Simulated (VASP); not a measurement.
Here is a VASP 6.6.1 calculation.

INCAR

```
SYSTEM = Te2Pt
ALGO = Normal
DIPOL = 0.5 0.5 0.399
EDIFF = 1E-6
ENCUT = 400
GGA = PE
GGA_COMPAT = .FALSE.
IDIPOL = 3
ISIF = 2
ISMEAR = 0
IVDW = 12
LASPH = .TRUE.
LCHARG = .FALSE.
LDIPOL = .TRUE.
LREAL = .FALSE.
LWAVE = .FALSE.
NBANDS = 31
NELM = 120
NELMDL = -8
PREC = Accurate
SIGMA = 0.05
```

File KPOINTS:

```
k-points
0
G
  9 9 1
  0 0 0
```

File POSCAR:

```
Te2Pt
1.0
    3.9734935633      0.0000000000      0.0000000000
   -1.9867467817      3.4411463676      0.0000000000
    0.0000000000      0.0000000000     23.1334675916
Te Pt
4 2
Direct
    0.6666666667      0.3333333333      0.1945233667
    0.3333333333      0.6666666667      0.3162834870
    0.8333333333      1.0000000000      0.4818444858
    0.5000000000      1.3333333333      0.6036046060
    0.0000000000      0.0000000000      0.2554034269
    0.1666666667      0.6666666667      0.5427245459
```

Potentials or basis: VASP PAW PBE potentials, release 64 (Te, Pt).

Command:

```console
$ cat potpaw_PBE.64/Te/POTCAR potpaw_PBE.64/Pt/POTCAR > POTCAR
$ mpirun -np 1 vasp_std > vasp.out
```

(1) What does it give for the band gap on the k mesh?

(2) Predict the dispersion energy per atom.

(3) Predict the largest force.

## Answers

(1) 0.47 eV, indirect (least direct gap 0.82 eV).

(2) -0.395 eV.

(3) 0.082 eV/Å.

Caveat: spin-orbit coupling is left out, which moves the levels of the heavy elements.

The PBE+D3(BJ) single point behind this (6 atoms in its input) took 9.5 min of wall time on one MPI rank of Intel Xeon 6975P-C. The host was shared with other jobs, which can slow a run.
